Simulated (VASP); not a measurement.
# PaTe (F-43m) in VASP: a series of runs, part 2 of 2

VASP 6.6.1. Earlier steps stand in the parts before.

**4. Single point, PBE+U, collinear spin**

File INCAR:

```
SYSTEM = PaTe
  PREC = Accurate
  ENCUT = 520
  EDIFF = 1E-6
  ISMEAR = 0
  SIGMA = 0.05
  LREAL = .False.
  LASPH = .True.
  NELM = 150
  ALGO = Normal
  ISIF = 2
  LWAVE = .False.
  LCHARG = .False.
  ISPIN = 2
  MAGMOM = 1.95 0
  LORBIT = 11
  LMAXMIX = 6
  LDAU = .True.
  LDAUTYPE = 2
  LDAUL = 3 -1
  LDAUU = 3 0
  LDAUJ = 0 0
  LDAUPRINT = 1
  GGA = PE
  NBANDS = 20
```

File KPOINTS:

```
regular mesh
0
Gamma
  4 4 4
  0 0 0
```

File POSCAR:

```
PaTe
1.0
    0.0000000000      3.5853181525      3.5853181525
    3.5853181525      0.0000000000      3.5853181525
    3.5853181525      3.5853181525      0.0000000000
Pa Te
1 1
Direct
    0.0000000000      0.0000000000      0.0000000000
    0.2500000000      0.2500000000      0.2500000000
```

Potentials or basis: VASP PAW PBE potentials, release 64 (Pa, Te).

Started as:

```console
cat potpaw_PBE.64/Pa/POTCAR potpaw_PBE.64/Te/POTCAR > POTCAR
mpirun -np 1 vasp_std > vasp.out
```

OUTCAR:

```text
SYSTEM = PaTe
   PREC = Accurate
   ENCUT = 520
   EDIFF = 1E-6
   ISMEAR = 0
   LREAL = .False.
   LASPH = .True.
   NELM = 150
   ISIF = 2
   ISPIN = 2
   LORBIT = 11
   GGA = PE

 ion  position               nearest neighbor table
   1  0.000  0.000  0.000-   2 3.10   2 3.10   2 3.10   2 3.10
   2  0.250  0.250  0.250-   1 3.10   1 3.10   1 3.10   1 3.10

  LATTYP: Found a face centered cubic cell.
 ALAT       =     7.1706363050

  Lattice vectors:

 A1 = (   0.0000000000,   3.5853181525,   3.5853181525)
 A2 = (   3.5853181525,   0.0000000000,   3.5853181525)
 A3 = (   3.5853181525,   3.5853181525,   0.0000000000)

Analysis of symmetry for initial positions (statically):
=====================================================================
 Subroutine PRICEL returns:
 Original cell was already a primitive cell.
[... 411 lines left out ...]
      1     -37.7181      1.00000
      2     -14.1623      1.00000
      3     -14.1623      1.00000
      4     -14.1623      1.00000
      5      -6.7009      1.00000
      6       1.6081      1.00000
[... 173 lines left out ...]
     19       7.8746      0.00000
     20       8.6132      0.00000

------------------------ aborting loop because EDIFF is reached ----------------------------------------

  FORCE on cell =-STRESS in cart. coord.  units (eV):
  Direction    XX          YY          ZZ          XY          YZ          ZX
  --------------------------------------------------------------------------------------
  -------------------------------------------------------------------------------------
  Total       -1.7606962     -1.7606962     -1.7606962     -0.0000000     -0.0000000     -0.0000000
  in kB      -30.6042616    -30.6042616    -30.6042616     -0.0000000     -0.0000000     -0.0000000
  external PRESSURE =     -30.6042616 kB  Pullay stress =       0.0000000 kB

 VOLUME and BASIS-vectors are now :
 -----------------------------------------------------------------------------
  energy-cutoff  :      520.00
  volume of cell :       92.17
      direct lattice vectors                 reciprocal lattice vectors
     0.000000000  3.585318153  3.585318153    -0.139457638  0.139457638  0.139457638
     3.585318153  0.000000000  3.585318153     0.139457638 -0.139457638  0.139457638
     3.585318153  3.585318153  0.000000000     0.139457638  0.139457638 -0.139457638

 POSITION                                       TOTAL-FORCE (eV/Angst)
 -----------------------------------------------------------------------------------
      0.00000      0.00000      0.00000        -0.000000     -0.000000     -0.000000
      1.79266      1.79266      1.79266         0.000000      0.000000      0.000000
 -----------------------------------------------------------------------------------
    total drift:                                0.000000      0.000000      0.000000

  FREE ENERGIE OF THE ION-ELECTRON SYSTEM (eV)
  ---------------------------------------------------
  free  energy   TOTEN  =       -10.7994940839 eV

  energy  without entropy=      -10.7902789738  energy(sigma->0) =      -10.79488653

 total charge

# of ion       s       p       d       f       tot
--------------------------------------------------
    1        2.127   5.812   1.127   1.254  10.321
    2        1.341   2.075   0.052   0.000   3.468
--------------------------------------------------
tot          3.468   7.887   1.179   1.254  13.789

 magnetization (x)

# of ion       s       p       d       f       tot
--------------------------------------------------
    1        0.030   0.019   0.273   1.115   1.437
    2       -0.005  -0.044   0.019   0.000  -0.030
--------------------------------------------------
tot          0.025  -0.025   0.292   1.115   1.407
```

stdout:

```text
POSCAR found type information on POSCAR PaTe
 POSCAR found :  2 types and       2 ions
 scaLAPACK will be used
 LDA part: xc-table for (Slater+PW92), standard interpolation
 POSCAR, INCAR and KPOINTS ok, starting setup
 FFT: planning ... GRIDC
 FFT: planning ... GRID_SOFT
 FFT: planning ... GRID
 WAVECAR not read
 entering main loop
```

Run time: 65 s. Hardware: 1 thread of Intel Xeon Platinum 8488C (Sapphire Rapids), shared host; peak memory 0.29 GiB.

Results:

* Free energy: -10.7995 eV
* Pressure: -3.1 GPa
* Net moment: 1.75 μB per cell
* Site moments: Pa +1.44; Te -0.03 μB
* Valence electrons inside the program's atomic spheres: Pa 10.32; Te 3.47

Levels at points of the mesh, in eV from the Fermi level:
Spin up:
```
           k point  band 6  band 7  band 8  band 9  band 10  band 11  band 12  band 13  band 14  band 15
(0.00, 0.00, 0.00)   -4.11   -4.11   -4.11   -2.65    -0.22     0.23     0.23     0.24     0.24     0.24
(0.50, 0.00, 0.00)   -4.49   -3.80   -3.80   -2.44    -0.08     0.20     0.20     0.42     0.42     0.44
(0.50, 0.50, 0.00)   -5.02   -3.26   -3.26   -2.42    -0.83     0.10     0.25     0.25     0.42     0.46
```
Spin down:
```
           k point  band 7  band 8  band 9  band 10  band 11  band 12
(0.00, 0.00, 0.00)   -3.94   -3.94   -0.56     0.61     0.61     1.04
(0.50, 0.00, 0.00)   -3.65   -3.65    0.54     0.67     0.67     0.69
(0.50, 0.50, 0.00)   -3.16   -3.16   -0.43     0.29     0.97     0.98
```

Eigenvalues of the final occupation matrices:
```tsv
site	spin	trace	eigenvalues
site 1 f	1	1.19	0.03 0.03 0.03 0.06 0.06 0.06 0.93
site 1 f	2	0.07	0.01 0.01 0.01 0.01 0.01 0.01 0.02
```

Caveat: the k points lie up to 0.38 Å⁻¹ apart; spin-orbit coupling is left out, which moves the levels of the heavy elements; the U is typed as a test and isn't derived for this compound.

**5. Single point, PBE+U, collinear spin (43.53 Å³/atom)**

This run uses another cell than the first one, of 43.53 Å³/atom.

File INCAR:

```
PREC = Accurate ; ENCUT = 520
EDIFF = 1E-7 ; ISMEAR = 0
SIGMA = 0.05 ; LREAL = F
LASPH = T ; NELM = 150
ALGO = Normal ; ISIF = 2
LWAVE = F ; LCHARG = F
ISPIN = 2 ; MAGMOM = 1.95 -0.02
LORBIT = 11 ; LMAXMIX = 6
LDAU = T ; LDAUTYPE = 2
LDAUL = 3 -1 ; LDAUU = 3 0
LDAUJ = 0 0 ; LDAUPRINT = 1
GGA = PE ; NBANDS = 20
```

File KPOINTS:

```
Automatic mesh
0
Gamma
  8 8 8
```

File POSCAR:

```
PaTe
1.0
    0.0000000000      3.5176080482      3.5176080482
    3.5176080482      0.0000000000      3.5176080482
    3.5176080482      3.5176080482      0.0000000000
Pa Te
1 1
Direct
    0.0000000000      0.0000000000      0.0000000000
    0.2500000000      0.2500000000      0.2500000000
```

Started as:

```console
cat potpaw_PBE.64/Pa/POTCAR potpaw_PBE.64/Te/POTCAR > POTCAR
mpirun -np 1 vasp_std > vasp.out
```

It took 2.6 min on 1 thread of Intel Xeon Platinum 8488C (Sapphire Rapids), shared host; peak memory 0.34 GiB.

Results (log left out):

```
Free energy                                           : -10.8930 eV
Pressure                                              : -1.2 GPa
Net moment                                            : 1.47 μB per cell
Site moments                                          : Pa +1.28; Te -0.03 μB
Valence electrons inside the program's atomic spheres : Pa 10.38; Te 3.50
```

Levels at points of the mesh, in eV from the Fermi level:
Spin up:
```csv
k point,band 8,band 9,band 10,band 11,band 12,band 13
"(0.00, 0.00, 0.00)",-4.25,-2.61,0.02,0.27,0.27,0.30
"(0.50, 0.00, 0.00)",-3.91,-2.38,-0.06,0.24,0.24,0.48
"(0.50, 0.50, 0.00)",-3.30,-2.36,-0.85,0.21,0.30,0.30
```
Spin down:
```csv
k point,band 7,band 8,band 9,band 10,band 11,band 12
"(0.00, 0.00, 0.00)",-4.11,-4.11,-0.60,0.53,0.53,1.01
"(0.50, 0.00, 0.00)",-3.78,-3.78,0.46,0.60,0.60,0.61
"(0.50, 0.50, 0.00)",-3.21,-3.21,-0.57,0.23,0.92,0.93
```

Eigenvalues of the final occupation matrices:
```tsv
site	spin	trace	eigenvalues
site 1 f	1	1.15	0.02 0.02 0.02 0.05 0.05 0.05 0.93
site 1 f	2	0.09	0.01 0.01 0.01 0.01 0.01 0.01 0.02
```

Caveat: spin-orbit coupling is left out, which moves the levels of the heavy elements; the U is typed as a test and isn't derived for this compound.

**6. Summary**

```tsv
cell	k mesh	gap on the mesh (eV)	pressure (GPa)	moment (μB)
a = 5.070 Å, angles 60.0°, 2 atoms	8 × 8 × 8	none	-3.2	1.55
a = 5.070 Å, angles 60.0°, 2 atoms	4 × 4 × 4	none	-3.1	1.75
a = 4.975 Å, angles 60.0°, 2 atoms	8 × 8 × 8	none	-1.2	1.47
```

Alike in all rows: task single point; level PBE+U; potentials or basis VASP PAW PBE potentials, release 64 (Pa, Te); spin collinear; Pa f U = 3.0 eV; cutoff (eV) 520; smearing gaussian 0.05 eV.

Caveats: some runs use coarse meshes; spin-orbit coupling is left out, which moves the levels of the heavy elements; the U is typed as a test and isn't derived for this compound; the cell stands under tension (at least some runs).

Absolute energies hang on the potentials; compare differences alone.
